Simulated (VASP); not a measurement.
# MgS (F-43m) in VASP: a series of runs

The runs below take MgS through single point, relaxation of the atoms, with PBEsol.

Program: VASP 6.6.1. These are calculated values, not measurements. Logs are shortened: lines on timing, memory, paths and dates and some standing lists are left out, and cuts for length are marked.

## (1) The cell of the first run

The structure is cubic, space group F-43m (No. 216). Conventional cell: a = 5.652 Å, b = 5.652 Å, c = 5.652 Å, α = 90.00°, β = 90.00°, γ = 90.00°. Mg (site symmetry -43m) has 4 S at 2.45 Å within 3.2 Å. Within 3.2 Å of S (site symmetry -43m) lie 4 Mg at 2.45 Å.

## (2) Single point, PBEsol

Input file INCAR:

```
SYSTEM = MgS
PREC = Accurate ; ENCUT = 600
EDIFF = 1E-6 ; ISMEAR = 0
SIGMA = 0.1 ; LREAL = .FALSE.
LASPH = .TRUE. ; NELM = 120
ALGO = Normal ; ISIF = 2
LWAVE = .FALSE. ; LCHARG = .FALSE.
GGA = PS ; NBANDS = 16
GGA_COMPAT = .FALSE.
```

Input file KPOINTS:

```
regular mesh
0
G
  4 4 4
  0 0 0
```

Input file POSCAR:

```
MgS
1.0
    3.9964148638      0.0000000000      0.0000000000
    0.0000000000      5.6517841013      0.0000000000
    0.0000000000      0.0000000000      3.9964148638
Mg S
2 2
Direct
    0.0000000000      0.0000000000      0.0000000000
    0.5000000000      0.5000000000      0.5000000000
    0.0000000000      0.2500000000      0.5000000000
    0.5000000000      0.7500000000      0.0000000000
```

Potentials or basis: VASP PAW PBE potentials, release 64 (Mg, S).

The run is started by

```
> cat potpaw_PBE.64/Mg/POTCAR potpaw_PBE.64/S/POTCAR > POTCAR
> mpirun -np 1 vasp_std > vasp.out
```

OUTCAR:

```text
SYSTEM = MgS
   PREC = Accurate
   ENCUT = 600
   EDIFF = 1E-6
   ISMEAR = 0
   LREAL = .FALSE.
   LASPH = .TRUE.
   NELM = 120
   ISIF = 2
   GGA = PS

 ion  position               nearest neighbor table
   1  0.000  0.000  0.000-   3 2.45   4 2.45   3 2.45   4 2.45
   2  0.500  0.500  0.500-   3 2.45   4 2.45   4 2.45   3 2.45
   3  0.000  0.250  0.500-   1 2.45   2 2.45   1 2.45   2 2.45
   4  0.500  0.750  0.000-   1 2.45   2 2.45   2 2.45   1 2.45

  LATTYP: Found a simple tetragonal cell.
 ALAT       =     3.9964148638
 C/A-ratio  =     1.4142135624

  Lattice vectors:

 A1 = (  -3.9964148638,   0.0000000000,   0.0000000000)
 A2 = (   0.0000000000,   0.0000000000,   3.9964148638)
 A3 = (   0.0000000000,   5.6517841013,   0.0000000000)

Analysis of symmetry for initial positions (statically):
=====================================================================
 Subroutine PRICEL returns following result:

  LATTYP: Found a face centered cubic cell.
 ALAT       =     5.6517841013

  Lattice vectors:

 A1 = (  -1.9982074319,   2.8258920506,   1.9982074319)
 A2 = (   0.0000000000,   0.0000000000,   3.9964148638)
 A3 = (   1.9982074319,   2.8258920507,   1.9982074319)

   2 primitive cells build up your supercell.

 Routine SETGRP: Setting up the symmetry group for a
 simple tetragonal supercell.

 Subroutine GETGRP returns: Found  8 space group operations
 (whereof  8 operations were pure point group operations)
 out of a pool of 16 trial point group operations.

The static configuration has the point symmetry D_2d.

Analysis of symmetry for dynamics (positions and initial velocities):
=====================================================================
 Subroutine PRICEL returns following result:

  LATTYP: Found a face centered cubic cell.
 ALAT       =     5.6517841013

  Lattice vectors:

 A1 = (  -1.9982074319,   2.8258920506,   1.9982074319)
 A2 = (   0.0000000000,   0.0000000000,   3.9964148638)
 A3 = (   1.9982074319,   2.8258920507,   1.9982074319)

   2 primitive cells build up your supercell.

 Routine SETGRP: Setting up the symmetry group for a
 simple tetragonal supercell.

 Subroutine GETGRP returns: Found  8 space group operations
 (whereof  8 operations were pure point group operations)
 out of a pool of 16 trial point group operations.

The dynamic configuration has the point symmetry D_2d.

 Subroutine INISYM returns: Found  8 space group operations
 (whereof  8 operations are pure point group operations),
 and found     2 'primitive' translations

----------------------------------------------------------------------------------------

                                     Primitive cell

  volume of cell :      45.1333

  direct lattice vectors                    reciprocal lattice vectors
    -1.998207432  2.825892051  1.998207432    -0.250224272  0.176935280  0.000000000
     0.000000000  0.000000000  3.996414864    -0.000000000 -0.176935280  0.250224272
     1.998207432  2.825892051  1.998207432     0.250224272  0.176935280 -0.000000000

  length of vectors
     3.996414864  3.996414864  3.996414864     0.306460894  0.306460894  0.306460894

  position of ions in fractional coordinates (direct lattice)
     0.000000000  0.000000000  0.000000000
     0.250000000  0.250000000  0.250000000

  ion indices of the primitive-cell ions
   primitive index   ion index
                 1           1
                 2           3

----------------------------------------------------------------------------------------

 KPOINTS: regular mesh

Automatic generation of k-mesh.
 Grid dimensions read from file:
 generate k-points for:    4    4    4

 Generating k-lattice:

  Cartesian coordinates                     Fractional coordinates (reciprocal lattice)
     0.062556068  0.000000000  0.000000000     0.250000000  0.000000000  0.000000000
     0.000000000  0.044233820  0.000000000     0.000000000  0.250000000  0.000000000
     0.000000000  0.000000000  0.062556068     0.000000000  0.000000000  0.250000000

  Length of vectors
     0.062556068  0.044233820  0.062556068

  Shift w.r.t. Gamma in fractional coordinates (k-lattice)
     0.000000000  0.000000000  0.000000000

 Subroutine IBZKPT returns following result:
 ===========================================

 Found     18 irreducible k-points:

 Following reciprocal coordinates:
            Coordinates               Weight
  0.000000  0.000000  0.000000      1.000000
  0.250000  0.000000  0.000000      4.000000
  0.500000  0.000000  0.000000      2.000000
  0.000000  0.250000  0.000000      2.000000
  0.250000  0.250000  0.000000      8.000000
  0.500000  0.250000  0.000000      4.000000
[... 10 lines left out ...]
  0.500000  0.250000  0.500000      2.000000
  0.500000  0.500000  0.500000      1.000000
   k-points           NKPTS =     18   k-points in BZ     NKDIM =     18   number of bands    NBANDS=     16
   number of dos      NEDOS =    301   number of ions     NIONS =      4
   total plane-waves  NPLWV =  49152
   dimension x,y,z NGX =    32 NGY =   48 NGZ =   32
   dimension x,y,z NGXF=    64 NGYF=   96 NGZF=   64
   ions per type =               2   2
   NGX,Y,Z   is equivalent  to a cutoff of  13.31, 14.12, 13.31 a.u.
   NGXF,Y,Z  is equivalent  to a cutoff of  26.62, 28.24, 26.62 a.u.
 SYSTEM =  MgS
   PREC   = accura    normal or accurate (medium, high low for compatibility)
   ISTART =      0    job   : 0-new  1-cont  2-samecut
   ICHARG =      2    charge: 1-file 2-atom 10-const
   ISPIN  =      1    spin polarized calculation?
   LNONCOLLINEAR =      F non collinear calculations
   LSORBIT =      F    spin-orbit coupling
   LASPH  =      T    aspherical Exc in radial PAW
   ENCUT  =  600.0 eV  44.10 Ry    6.64 a.u.   7.98 11.29  7.98*2*pi/ulx,y,z
   NELM   =    120;   NELMIN=  2; NELMDL= -5     # of ELM steps
   EDIFF  = 0.1E-05   stopping-criterion for ELM
   LREAL  =      F    real-space projection
   EDIFFG = 0.1E-04   stopping-criterion for IOM
   NSW    =      0    number of steps for IOM
   IBRION =     -1    ionic relax: 0-MD 1-quasi-New 2-CG
   NFREE  =      0    steps in history (QN), initial steepest desc. (CG)
   ISIF   =      2    stress and relaxation
   ISYM   =      2    0-nonsym 1-usesym 2-fastsym
   POTIM  = 0.5000    time-step for ionic-motion
   TEBEG  =    0.0;   TEEND  =   0.0 temperature during run
   PSTRESS=    0.0 pullay stress
   NELECT =      16.0000    total number of electrons
   NUPDOWN=      -1.0000    fix difference up-down
   EMIN   =  10.00;   EMAX   =-10.00  energy-range for DOS
   EFERMI =   0.00;   METHOD = LEGACY
   ISMEAR =     0;   SIGMA  =   0.10  broadening in eV -4-tet -1-fermi 0-gaus
   EFERMI_NEDOS =   21; number of points for ismear=-14 and -15
   IALGO  =     38    algorithm
   IMIX   =      4    mixing-type and parameters
     AMIX     =   0.40;   BMIX     =  1.00
     AMIX_MAG =   1.60;   BMIX_MAG =  1.00
  volume/ion in A,a.u.               =      22.57       152.29
  Fermi-wavevector in a.u.,A,eV,Ry     =   0.919615  1.737820 11.506328  0.845691
  Thomas-Fermi vector in A             =   2.044828
   LORBIT       =      0    0 simple, 1 ext, 2 COOP (PROOUT), +10 PAW based schemes
   GGA     = PS    functional components
   LHFCALC =     F    Hartree Fock is set to
   AEXX    =    0.0000 exact exchange contribution
   IVDW    =     0    specifies the selected vdW correction
   LEPSILON=     F    determine dielectric tensor
   LRPA    =     F    only Hartree local field effects (RPA)
 non-spin polarized calculation
 Gauss-broadening in eV      SIGMA  =   0.10
  energy-cutoff  :      600.00
  volume of cell :       90.27
 maximum number of plane-waves:      3080
 NGX is ok and might be reduce to    32

 number of electron      16.0000001 magnetization

 Free energy of the ion-electron system (eV)
  ---------------------------------------------------
  ext. energy  EPLUGINS =         0.00000000
  ---------------------------------------------------
  free energy    TOTEN  =       -17.82542757 eV

  energy without entropy =      -17.82542757  energy(sigma->0) =      -17.82542757

 E-fermi :   1.4975     XC(G=0):  -8.5958

 val. band max:        1.0389632464   @ k =   0.0000   0.0000   0.0000
 cond. band min:       4.3590771123   @ k =   0.0000   0.0000   0.0000
 fundamental gap:      3.3201138659
 Fermi energy:         1.4975458797

 k-point     1 :       0.0000    0.0000    0.0000
  band No.  band energies     occupation
      1     -10.2479      2.00000
      2      -9.3194      2.00000
      3      -1.8300      2.00000
      4      -0.0169      2.00000
      5      -0.0169      2.00000
      6       1.0383      2.00000
[... 8 lines left out ...]
     15      11.8311      0.00000
     16      11.8313      0.00000

 k-point     2 :       0.2500    0.0000    0.0000
  band No.  band energies     occupation
      1     -10.0205      2.00000
      2      -9.3328      2.00000
      3      -1.4914      2.00000
      4      -0.8920      2.00000
      5      -0.2968      2.00000
      6       0.2080      2.00000
[... 8 lines left out ...]
     15      10.4287      0.00000
     16      10.5552      0.00000

 k-point     3 :       0.5000    0.0000    0.0000
  band No.  band energies     occupation
      1      -9.5650      2.00000
      2      -9.5650      2.00000
      3      -1.4414      2.00000
      4      -1.4414      2.00000
      5      -0.3935      2.00000
      6      -0.3935      2.00000
[... 8 lines left out ...]
     15       9.6783      0.00000
     16       9.6783      0.00000

 k-point     4 :       0.0000    0.2500    0.0000
  band No.  band energies     occupation
      1     -10.1284      2.00000
      2      -9.4752      2.00000
      3      -1.5397      2.00000
      4       0.1134      2.00000
      5       0.1134      2.00000
      6       0.3346      2.00000
[... 8 lines left out ...]
     15      10.3551      0.00000
     16      10.8847      0.00000

 k-point     5 :       0.2500    0.2500    0.0000
  band No.  band energies     occupation
      1      -9.9256      2.00000
      2      -9.4394      2.00000
      3      -1.6668      2.00000
      4      -0.8630      2.00000
      5      -0.3132      2.00000
      6       0.3122      2.00000
[... 8 lines left out ...]
     15       9.4760      0.00000
     16      10.2717      0.00000

 k-point     6 :       0.5000    0.2500    0.0000
  band No.  band energies     occupation
      1      -9.5555      2.00000
      2      -9.5555      2.00000
      3      -1.8895      2.00000
      4      -1.8895      2.00000
      5       0.2300      2.00000
      6       0.2300      2.00000
[... 8 lines left out ...]
     15       9.6851      0.00000
     16       9.6851      0.00000
[... 153 lines left out ...]
 k-point    15 :       0.5000    0.5000    0.2500
  band No.  band energies     occupation
      1      -9.4321      2.00000
      2      -9.4321      2.00000
      3      -1.8022      2.00000
      4      -1.8022      2.00000
      5      -0.2901      2.00000
      6      -0.2901      2.00000
[... 8 lines left out ...]
     15       9.8109      0.00000
     16       9.8109      0.00000

 k-point    16 :       0.5000    0.0000    0.5000
  band No.  band energies     occupation
      1      -9.3195      2.00000
      2      -9.3195      2.00000
      3      -1.8294      2.00000
      4      -1.8294      2.00000
      5      -0.0175      2.00000
      6      -0.0175      2.00000
[... 8 lines left out ...]
     15      13.2398      0.00000
     16      13.2403      0.00000

 k-point    17 :       0.5000    0.2500    0.5000
  band No.  band energies     occupation
      1      -9.3148      2.00000
      2      -9.3148      2.00000
      3      -1.6461      2.00000
      4      -1.6461      2.00000
      5      -0.3551      2.00000
      6      -0.3551      2.00000
[... 8 lines left out ...]
     15      11.1355      0.00000
     16      11.1355      0.00000

 k-point    18 :       0.5000    0.5000    0.5000
  band No.  band energies     occupation
      1      -9.3102      2.00000
      2      -9.3102      2.00000
      3      -1.2938      2.00000
      4      -1.2938      2.00000
      5      -0.8478      2.00000
      6      -0.8478      2.00000
[... 8 lines left out ...]
     15       9.4770      0.00000
     16       9.4770      0.00000

------------------------ aborting loop because EDIFF is reached ----------------------------------------

  FORCE on cell =-STRESS in cart. coord.  units (eV):
  Direction    XX          YY          ZZ          XY          YZ          ZX
  --------------------------------------------------------------------------------------
  -------------------------------------------------------------------------------------
  Total        0.0078961     -0.0751033      0.0078961      0.0000000      0.0000000      0.0000000
  in kB        0.1401515     -1.3330399      0.1401515      0.0000000      0.0000000      0.0000000
  external PRESSURE =      -0.3509123 kB  Pullay stress =       0.0000000 kB

 VOLUME and BASIS-vectors are now :
 -----------------------------------------------------------------------------
  energy-cutoff  :      600.00
  volume of cell :       90.27
      direct lattice vectors                 reciprocal lattice vectors
     3.996414864  0.000000000  0.000000000     0.250224272  0.000000000  0.000000000
     0.000000000  5.651784101  0.000000000     0.000000000  0.176935280  0.000000000
     0.000000000  0.000000000  3.996414864     0.000000000  0.000000000  0.250224272

 POSITION                                       TOTAL-FORCE (eV/Angst)
 -----------------------------------------------------------------------------------
      0.00000      0.00000      0.00000         0.000000      0.000000     -0.000000
      1.99821      2.82589      1.99821         0.000000      0.000000     -0.000000
      0.00000      1.41295      1.99821        -0.000000     -0.000000      0.000000
      1.99821      4.23884      0.00000        -0.000000     -0.000000      0.000000
 -----------------------------------------------------------------------------------
    total drift:                                0.000000     -0.000000     -0.000000

  FREE ENERGIE OF THE ION-ELECTRON SYSTEM (eV)
  ---------------------------------------------------
  free  energy   TOTEN  =       -17.8254275736 eV

  energy  without entropy=      -17.8254275736  energy(sigma->0) =      -17.82542757
```

It took 29 s on 1 thread of Intel Xeon 8481C, shared host; peak memory 0.22 GiB.

Results:

```
Free energy            : -17.8254 eV
Pressure               : 0.0 GPa
Band gap on the k mesh : 3.32 eV
```

Caveat: the PAW data sets were made with another functional, which shifts forces and pressure a little. A k mesh can miss the band edges.

[end of part 1 of 2]
